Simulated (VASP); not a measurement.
# Ga2Ge2Se3 (P3m1) in VASP: a series of runs

Runs on Ga2Ge2Se3. Level: PBE. Tasks: single point, relaxation of cell and atoms.

Everything below comes from runs of VASP 6.6.1. Logs are shortened: lines on timing, memory, paths and dates and some standing lists are left out, and cuts for length are marked.

## 1. The cell of the first run

The structure is trigonal, space group P3m1 (No. 156). Conventional cell: a = 3.935 Å, b = 3.935 Å, c = 13.379 Å, α = 90.00°, β = 90.00°, γ = 120.00°. Within 3.1 Å of Ga (site symmetry 3m) lie 4 Se at 2.38 to 2.51 Å. Ga (site symmetry 3m) has 6 Se at 2.59 to 2.74 Å within 3.4 Å. Within 3.2 Å of Ge (site symmetry 3m) lie 3 Ge at 2.43 Å. Ge (site symmetry 3m) has 3 Ge at 2.43 Å within 3.2 Å. Within 3.3 Å of Se (site symmetry 3m) lie 3 Ga at 2.51 Å. Within 3.1 Å of Se (site symmetry 3m) lie 4 Ga at 2.38 to 2.74 Å. Se (site symmetry 3m) has 3 Ga at 2.59 Å within 3.4 Å.

## 2. Single point, PBE

File INCAR:

```
SYSTEM = Ga2Ge2Se3
  PREC = Accurate
  ENCUT = 520
  EDIFF = 1E-6
  ISMEAR = 0
  SIGMA = 0.15
  LREAL = .FALSE.
  LASPH = .TRUE.
  NELM = 60
  ALGO = Normal
  ISIF = 2
  LWAVE = .FALSE.
  LCHARG = .FALSE.
  GGA = PE
  NBANDS = 45
```

File KPOINTS:

```
Automatic mesh
0
G
  4 4 1
  0 0 0
```

File POSCAR:

```
Ga2Ge2Se3
1.0
    3.9348943054      0.0000000000      0.0000000000
   -1.9674471527      3.4077184297      0.0000000000
    0.0000000000      0.0000000000     13.3788513444
Ga Ge Se
2 2 3
Direct
    0.3333333333      0.6666666667      0.4028143433
    0.0000000000      0.0000000000      0.1106744611
    0.0000000000      0.0000000000      0.7339648528
    0.3333333333      0.6666666667      0.7974626427
    0.6666666667      0.3333333333      0.4826839343
    0.3333333333      0.6666666667      0.2247267161
    0.6666666667      0.3333333333      0.0176730496
```

Potentials or basis: VASP PAW PBE potentials, release 64 (Ga_d, Ge_d, Se).

Started as:

```console
$ cat potpaw_PBE.64/Ga_d/POTCAR potpaw_PBE.64/Ge_d/POTCAR potpaw_PBE.64/Se/POTCAR > POTCAR
$ mpirun -np 1 vasp_std > vasp.out
```

OUTCAR:

```text
SYSTEM = Ga2Ge2Se3
   PREC = Accurate
   ENCUT = 520
   EDIFF = 1E-6
   ISMEAR = 0
   LREAL = .FALSE.
   LASPH = .TRUE.
   NELM = 60
   ISIF = 2
   GGA = PE

 ion  position               nearest neighbor table
   1  0.333  0.667  0.403-   6 2.38   5 2.51   5 2.51   5 2.51
   2  0.000  0.000  0.111-   7 2.59   7 2.59   7 2.59   6 2.74   6 2.74   6 2.74
   3  0.000  0.000  0.734-   4 2.43   4 2.43   4 2.43
   4  0.333  0.667  0.797-   3 2.43   3 2.43   3 2.43
   5  0.667  0.333  0.483-   1 2.51   1 2.51   1 2.51
   6  0.333  0.667  0.225-   1 2.38   2 2.74   2 2.74   2 2.74
   7  0.667  0.333  0.018-   2 2.59   2 2.59   2 2.59

  LATTYP: Found a hexagonal cell.
 ALAT       =     3.9348943054
 C/A-ratio  =     3.4000535481

  Lattice vectors:

 A1 = (   3.9348943054,   0.0000000000,   0.0000000000)
 A2 = (  -1.9674471527,   3.4077184297,   0.0000000000)
 A3 = (   0.0000000000,   0.0000000000,  13.3788513444)

Analysis of symmetry for initial positions (statically):
=====================================================================
 Subroutine PRICEL returns:
 Original cell was already a primitive cell.

 Routine SETGRP: Setting up the symmetry group for a
 hexagonal supercell.

 Subroutine GETGRP returns: Found  6 space group operations
 (whereof  6 operations were pure point group operations)
 out of a pool of 24 trial point group operations.

The static configuration has the point symmetry C_3v.

Analysis of symmetry for dynamics (positions and initial velocities):
=====================================================================
 Subroutine PRICEL returns:
 Original cell was already a primitive cell.

 Routine SETGRP: Setting up the symmetry group for a
 hexagonal supercell.

 Subroutine GETGRP returns: Found  6 space group operations
 (whereof  6 operations were pure point group operations)
 out of a pool of 24 trial point group operations.

The dynamic configuration has the point symmetry C_3v.

 Subroutine INISYM returns: Found  6 space group operations
 (whereof  6 operations are pure point group operations),
 and found     1 'primitive' translations

----------------------------------------------------------------------------------------

                                     Primitive cell

  volume of cell :     179.3972

  direct lattice vectors                    reciprocal lattice vectors
     3.934894305  0.000000000  0.000000000     0.254136432  0.146725738  0.000000000
    -1.967447153  3.407718430  0.000000000     0.000000000  0.293451475  0.000000000
     0.000000000  0.000000000 13.378851344     0.000000000  0.000000000  0.074744832

  length of vectors
     3.934894305  3.934894305 13.378851344     0.293451475  0.293451475  0.074744832

  position of ions in fractional coordinates (direct lattice)
     0.333333333  0.666666667  0.402814343
     0.000000000  0.000000000  0.110674461
     0.000000000  0.000000000  0.733964853
     0.333333333  0.666666667  0.797462643
     0.666666667  0.333333333  0.482683934
     0.333333333  0.666666667  0.224726716
     0.666666667  0.333333333  0.017673050

  ion indices of the primitive-cell ions
   primitive index   ion index
                 1           1
                 2           2
                 3           3
                 4           4
                 5           5
                 6           6
                 7           7

----------------------------------------------------------------------------------------

 KPOINTS: Automatic mesh

Automatic generation of k-mesh.
 Grid dimensions read from file:
 generate k-points for:    4    4    1

 Generating k-lattice:

  Cartesian coordinates                     Fractional coordinates (reciprocal lattice)
     0.063534108  0.036681434  0.000000000     0.250000000  0.000000000  0.000000000
     0.000000000  0.073362869  0.000000000     0.000000000  0.250000000  0.000000000
     0.000000000  0.000000000  0.074744832     0.000000000  0.000000000  1.000000000

  Length of vectors
     0.073362869  0.073362869  0.074744832

  Shift w.r.t. Gamma in fractional coordinates (k-lattice)
     0.000000000  0.000000000  0.000000000

 Subroutine IBZKPT returns following result:
 ===========================================

 Found      4 irreducible k-points:

 Following reciprocal coordinates:
            Coordinates               Weight
  0.000000  0.000000  0.000000      1.000000
  0.250000  0.000000  0.000000      6.000000
  0.500000  0.000000  0.000000      3.000000
  0.250000  0.250000  0.000000      6.000000
   k-points           NKPTS =      4   k-points in BZ     NKDIM =      4   number of bands    NBANDS=     45
   number of dos      NEDOS =    301   number of ions     NIONS =      7
   total plane-waves  NPLWV =  90000
   dimension x,y,z NGX =    30 NGY =   30 NGZ =  100
   dimension x,y,z NGXF=    60 NGYF=   60 NGZF=  200
   ions per type =               2   2   3
   NGX,Y,Z   is equivalent  to a cutoff of  12.67, 12.67, 12.43 a.u.
[... 20 lines left out ...]
   TEBEG  =    0.0;   TEEND  =   0.0 temperature during run
   PSTRESS=    0.0 pullay stress
   NELECT =      72.0000    total number of electrons
   NUPDOWN=      -1.0000    fix difference up-down
   EMIN   =  10.00;   EMAX   =-10.00  energy-range for DOS
   EFERMI =   0.00;   METHOD = LEGACY
   ISMEAR =     0;   SIGMA  =   0.15  broadening in eV -4-tet -1-fermi 0-gaus
   EFERMI_NEDOS =   21; number of points for ismear=-14 and -15
   IALGO  =     38    algorithm
   IMIX   =      4    mixing-type and parameters
     AMIX     =   0.40;   BMIX     =  1.00
     AMIX_MAG =   1.60;   BMIX_MAG =  1.00
  volume/ion in A,a.u.               =      25.63       172.95
  Fermi-wavevector in a.u.,A,eV,Ry     =   1.207574  2.281984 19.840495  1.458235
  Thomas-Fermi vector in A             =   2.343208
   LORBIT       =      0    0 simple, 1 ext, 2 COOP (PROOUT), +10 PAW based schemes
   GGA     = PE    functional components
   LHFCALC =     F    Hartree Fock is set to
   AEXX    =    0.0000 exact exchange contribution
   IVDW    =     0    specifies the selected vdW correction
   LEPSILON=     F    determine dielectric tensor
   LRPA    =     F    only Hartree local field effects (RPA)
 non-spin polarized calculation
 Gauss-broadening in eV      SIGMA  =   0.15
  energy-cutoff  :      520.00
  volume of cell :      179.40
 maximum number of plane-waves:      4855
 NGX is ok and might be reduce to    30
   NGX = 15   NGY = 15   NGZ = 49

 number of electron      72.0000039 magnetization

 Free energy of the ion-electron system (eV)
  ---------------------------------------------------
  ext. energy  EPLUGINS =         0.00000000
  ---------------------------------------------------
  free energy    TOTEN  =       -26.70217434 eV

  energy without entropy =      -26.68343556  energy(sigma->0) =      -26.69280495

 E-fermi :   3.2638     XC(G=0):  -9.1735

 val. band max:        3.1493775064   @ k =   0.0000   0.0000   0.0000
 cond. band min:       3.2723711357   @ k =   0.0000   0.0000   0.0000
 fundamental gap:      0.1229936293
 Fermi energy:         3.2637945968

 k-point     1 :       0.0000    0.0000    0.0000
  band No.  band energies     occupation
      1     -21.1634      2.00000
      2     -21.1634      2.00000
      3     -21.0872      2.00000
      4     -21.0872      2.00000
      5     -21.0849      2.00000
      6     -21.0253      2.00000
[... 37 lines left out ...]
     44       7.4536      0.00000
     45       7.4536      0.00000

 k-point     2 :       0.2500    0.0000    0.0000
  band No.  band energies     occupation
      1     -21.1669      2.00000
      2     -21.1658      2.00000
      3     -21.1121      2.00000
      4     -21.0647      2.00000
      5     -21.0510      2.00000
      6     -20.9977      2.00000
[... 37 lines left out ...]
     44       8.4632      0.00000
     45       8.7742      0.00000

 k-point     3 :       0.5000    0.0000    0.0000
  band No.  band energies     occupation
      1     -21.1647      2.00000
      2     -21.1513      2.00000
      3     -21.1346      2.00000
      4     -21.0523      2.00000
      5     -21.0420      2.00000
      6     -20.9553      2.00000
[... 37 lines left out ...]
     44       8.5085      0.00000
     45       9.0070      0.00000

 k-point     4 :       0.2500    0.2500    0.0000
  band No.  band energies     occupation
      1     -21.1729      2.00000
      2     -21.1556      2.00000
      3     -21.1310      2.00000
      4     -21.0469      2.00000
      5     -21.0147      2.00000
      6     -20.9670      2.00000
[... 37 lines left out ...]
     44       8.5756      0.00000
     45       8.8454      0.00000

------------------------ aborting loop because EDIFF is reached ----------------------------------------

  FORCE on cell =-STRESS in cart. coord.  units (eV):
  Direction    XX          YY          ZZ          XY          YZ          ZX
  --------------------------------------------------------------------------------------
  -------------------------------------------------------------------------------------
  Total        0.2459340      0.2459340      0.3607573      0.0000000      0.0000000     -0.0000000
  in kB        2.1964105      2.1964105      3.2218851      0.0000000      0.0000000     -0.0000000
  external PRESSURE =       2.5382354 kB  Pullay stress =       0.0000000 kB

 VOLUME and BASIS-vectors are now :
 -----------------------------------------------------------------------------
  energy-cutoff  :      520.00
  volume of cell :      179.40
      direct lattice vectors                 reciprocal lattice vectors
     3.934894305  0.000000000  0.000000000     0.254136432  0.146725738  0.000000000
    -1.967447153  3.407718430  0.000000000     0.000000000  0.293451475  0.000000000
     0.000000000  0.000000000 13.378851344     0.000000000  0.000000000  0.074744832

 POSITION                                       TOTAL-FORCE (eV/Angst)
 -----------------------------------------------------------------------------------
     -0.00000      2.27181      5.38919         0.000000     -0.000000     -0.010474
      0.00000      0.00000      1.48070        -0.000000      0.000000      0.019479
      0.00000      0.00000      9.81961        -0.000000      0.000000      0.007238
     -0.00000      2.27181     10.66913         0.000000      0.000000     -0.012629
      1.96745      1.13591      6.45776        -0.000000      0.000000      0.010384
     -0.00000      2.27181      3.00659         0.000000      0.000000     -0.000320
      1.96745      1.13591      0.23645         0.000000      0.000000     -0.013678
 -----------------------------------------------------------------------------------
    total drift:                                0.000001     -0.000000     -0.001789

  FREE ENERGIE OF THE ION-ELECTRON SYSTEM (eV)
  ---------------------------------------------------
  free  energy   TOTEN  =       -26.7021743357 eV

  energy  without entropy=      -26.6834355635  energy(sigma->0) =      -26.69280495
```

Wall time 25 s (1 thread of AMD EPYC 9R45 (Zen 5), shared host); peak memory 0.25 GiB.

Results:

```
Free energy            : -26.7022 eV
Pressure               : 0.3 GPa
Largest force          : 0.019 eV/Å
Band gap on the k mesh : zero (filled and empty bands touch)
```

Forces on the atoms (eV/Å):
```
Ga   0.000  0.000 -0.010
Ga   0.000  0.000  0.019
Ge   0.000  0.000  0.007
Ge   0.000  0.000 -0.013
Se   0.000  0.000  0.010
Se   0.000  0.000  0.000
Se   0.000  0.000 -0.014
```

Caveat: the k points lie up to 0.47 Å⁻¹ apart.

## 3. Relaxation of cell and atoms, PBE

This run uses another cell than the first one, of 22.01 Å³/atom.

File INCAR:

```
SYSTEM = Ga2Ge2Se3
ALGO = Normal
EDIFF = 1E-6
EDIFFG = -0.08
ENCUT = 600
GGA = PE
IBRION = 2
ISIF = 3
ISMEAR = 0
LASPH = .True.
LCHARG = .False.
LREAL = .False.
LWAVE = .False.
NELM = 100
NSW = 36
PREC = Accurate
SIGMA = 0.15
```

File KPOINTS:

```
k-points
0
Gamma
  4 4 1
  0 0 0
```

File POSCAR:

```
Ga2Ge2Se3
1.0
    3.8500000000      0.0000000000      0.0000000000
   -1.9250000000      3.3341978000      0.0000000000
    0.0000000000      0.0000000000     12.0000000000
Ga Ge Se
2 2 3
Direct
    0.3333333300      0.6666666700      0.4370000000
    0.0000000000      0.0000000000      0.1000000000
    0.0000000000      0.0000000000      0.7150000000
    0.3333333300      0.6666666700      0.7850000000
    0.6666666700      0.3333333300      0.5000000000
    0.3333333300      0.6666666700      0.2330000000
    0.6666666700      0.3333333300      0.0000000000
```

Potentials or basis: VASP PAW PBE potentials, release 64 (Ga_d, Ge_d, Se).

Started as:

```console
$ cat potpaw_PBE.64/Ga_d/POTCAR potpaw_PBE.64/Ge_d/POTCAR potpaw_PBE.64/Se/POTCAR > POTCAR
$ mpirun -np 1 vasp_std > vasp.out
```

It took 6 min on 1 thread of AMD EPYC 9R45 (Zen 5), shared host; peak memory 0.29 GiB.

Results (log left out):

```
Free energy                           : -26.7014 eV
Relaxed volume                        : 25.99 Å³/atom
Relaxed cell                          : a = 3.941 Å, b = 3.941 Å, c = 13.527 Å, α = 90.00°, β = 90.00°, γ = 120.00°
Space group after relaxing (to 0.1 Å) : P3m1 (No. 156)
Energy gained by relaxing             : 106.0 meV/atom
Ionic steps                           : 24
Pressure after relaxing               : 0.0 GPa
Largest force after relaxing          : 0.070 eV/Å
Band gap on the k mesh                : zero (filled and empty bands touch)
```

Forces in eV/Å, atoms in the order of the input:
```
Ga   0.000  0.000 -0.070
Ga   0.000  0.000  0.022
Ge   0.000  0.000  0.008
Ge   0.000  0.000  0.019
Se   0.000  0.000 -0.026
Se   0.000  0.000  0.045
Se   0.000  0.000  0.002
```

Stress tensor (GPa, compression positive):
```
 0.04  0.00  0.00
 0.00  0.04  0.00
 0.00  0.00 -0.12
```

The path:
```csv
step,energy change (eV),largest force (eV/Å),pressure (GPa),volume (Å³)
1,0.0000,2.2518,6.68,154.04
2,-0.4537,0.5463,-2.21,175.39
3,-0.4884,0.8893,-0.76,170.42
4,-0.5606,0.5106,-0.41,169.36
5,-0.6136,0.4372,0.11,167.45
6,-0.6437,0.3798,0.31,167.48
7,-0.6463,0.3542,0.44,167.48
8,-0.6713,0.3175,0.00,169.73
9,-0.6833,0.3427,-0.51,172.67
10,-0.7028,0.2479,0.03,172.27
11,-0.7067,0.3150,0.44,172.03
12,-0.7212,0.1518,0.30,173.83
13,-0.7261,0.1265,0.19,175.51
14,-0.7262,0.1516,0.14,175.90
15,-0.7305,0.1205,-0.14,177.66
16,-0.7316,0.1076,-0.33,179.09
17,-0.7346,0.0963,-0.19,179.34
18,-0.7365,0.0867,-0.03,179.60
19,-0.7360,0.2107,0.27,180.12
20,-0.7370,0.1110,0.07,179.80
21,-0.7388,0.0952,0.11,180.20
22,-0.7400,0.0833,0.14,180.65
23,-0.7401,0.1046,0.16,180.88
24,-0.7418,0.0698,-0.01,181.91
```

Final structure:
```yaml
crystal:
  lattice:
    - [3.94058, 0.00000, 0.00000]
    - [-1.97029, 3.41265, 0.00000]
    - [0.00000, 0.00000, 13.52688]
  atoms:
    - { symbol: Ga, position: [0.33333, 0.66667, 0.40306] }
    - { symbol: Ga, position: [0.00000, 0.00000, 0.11271] }
    - { symbol: Ge, position: [0.00000, 0.00000, 0.73185] }
    - { symbol: Ge, position: [0.33333, 0.66667, 0.79276] }
    - { symbol: Se, position: [0.66667, 0.33333, 0.48240] }
    - { symbol: Se, position: [0.33333, 0.66667, 0.22625] }
    - { symbol: Se, position: [0.66667, 0.33333, 0.02096] }
```

Levels at points of the mesh, in eV from the Fermi level:
```
           k point  band 32  band 33  band 34  band 35  band 36  band 37  band 38  band 39  band 40  band 41
(0.00, 0.00, 0.00)    -1.17    -1.03    -1.03    -0.09    -0.01    -0.01     0.82     1.61     2.77     3.34
(0.50, 0.00, 0.00)    -2.62    -1.72    -1.68    -1.28    -0.93     0.21     0.91     1.23     2.14     2.45
```

Caveat: the k points lie up to 0.46 Å⁻¹ apart in the final cell; the volume moved by over 15 % at a fixed basis, so the end points are rough; the relaxation stopped at a loose force limit of 0.08 eV/Å, so its end isn't a converged minimum.

## 4. Single point, PBE

This run uses another cell than the first one, of 26.04 Å³/atom.

File INCAR:

```
SYSTEM = Ga2Ge2Se3
  PREC = Accurate
  ENCUT = 520
  EDIFF = 1E-6
  ISMEAR = 0
  SIGMA = 0.1
  LREAL = .FALSE.
  LASPH = .TRUE.
  NELM = 100
  ALGO = Normal
  ISIF = 2
  LWAVE = .FALSE.
  LCHARG = .FALSE.
  GGA = PE
  NBANDS = 45
```

File KPOINTS:

```
Automatic mesh
0
G
  12 12 4
  0 0 0
```

File POSCAR:

```
Ga2Ge2Se3
1.0
    3.9214662270      0.0000000000      0.0000000000
   -1.9607331135      3.3960893726      0.0000000000
    0.0000000000      0.0000000000     13.6854668618
Ga Ge Se
2 2 3
Direct
    0.3333333333      0.6666666667      0.4002786886
    0.0000000000      0.0000000000      0.1128204101
    0.0000000000      0.0000000000      0.7358661644
    0.3333333333      0.6666666667      0.7919966232
    0.6666666667      0.3333333333      0.4807197792
    0.3333333333      0.6666666667      0.2265308578
    0.6666666667      0.3333333333      0.0217874767
```

Started as:

```console
$ cat potpaw_PBE.64/Ga_d/POTCAR potpaw_PBE.64/Ge_d/POTCAR potpaw_PBE.64/Se/POTCAR > POTCAR
$ mpirun -np 1 vasp_std > vasp.out
```

Run time: 4.5 min. Hardware: 1 thread of AMD EPYC 9R45 (Zen 5), shared host; peak memory 0.62 GiB.

The run converged. Its results:

| Item | Value |
| --- | --- |
| Free energy | -26.9146 eV |
| Pressure | 0.1 GPa |
| Largest force | 0.023 eV/Å |
| Band gap on the k mesh | zero (bands 36 and 37 overlap by 0.04 eV) |

Forces in eV/Å, atoms in the order of the input:
```
Ga   0.000  0.000 -0.006
Ga   0.000  0.000  0.000
Ge   0.000  0.000  0.000
Ge   0.000  0.000  0.000
Se   0.000  0.000  0.023
Se   0.000  0.000 -0.006
Se   0.000  0.000 -0.011
```

Levels at points of the mesh, in eV from the Fermi level:
| k point | band 33 | band 34 | band 35 | band 36 | band 37 | band 38 | band 39 | band 40 |
| --- | --- | --- | --- | --- | --- | --- | --- | --- |
| (0.00, 0.00, 0.00) | -1.25 | -1.25 | -0.27 | 0.03 | 0.03 | 0.69 | 1.64 | 2.57 |
| (0.50, 0.00, 0.00) | -1.94 | -1.68 | -1.21 | -1.19 | 0.09 | 0.67 | 1.15 | 2.05 |
| (0.00, 0.00, 0.50) | -1.25 | -1.25 | 0.03 | 0.03 | 0.04 | 0.63 | 1.65 | 2.55 |
| (0.50, 0.00, 0.50) | -1.93 | -1.67 | -1.27 | -1.20 | 0.23 | 0.43 | 1.24 | 2.17 |

## 5. The runs side by side

```csv
task,cell,k mesh,cutoff (eV),smearing,gap on the mesh (eV),pressure (GPa),largest force (eV/Å)
single point,"a = 3.935, b = 3.935, c = 13.379 Å, angles 90.0, 90.0, 120.0°, 7 atoms, atomic positions A",4 × 4 × 1,520,gaussian 0.15 eV,none,0.3,0.02
relaxation of cell and atoms,"relaxed from a = 3.850, b = 3.850, c = 12.000 Å, angles 90.0, 90.0, 120.0°, 7 atoms, atomic positions B",4 × 4 × 1,600,gaussian 0.15 eV,none,0.0,0.07
single point,"a = 3.921, b = 3.921, c = 13.685 Å, angles 90.0, 90.0, 120.0°, 7 atoms, atomic positions C",12 × 12 × 4,520,gaussian 0.1 eV,none,0.1,0.02
```

Alike in all rows: level PBE; potentials or basis VASP PAW PBE potentials, release 64 (Ga_d, Ge_d, Se); no spin polarisation.

Caveats: some runs use coarse meshes; the volume moved by over 15 % at a fixed basis, so the end points are rough (at least some runs); the relaxation stopped at a loose force limit of 0.08 eV/Å, so its end isn't a converged minimum (at least some runs).

Total energies depend on the potentials used, so only differences within one code and one set of settings carry meaning.

The gap in the log of VASP goes by the Fermi energy; the results here count the filled bands.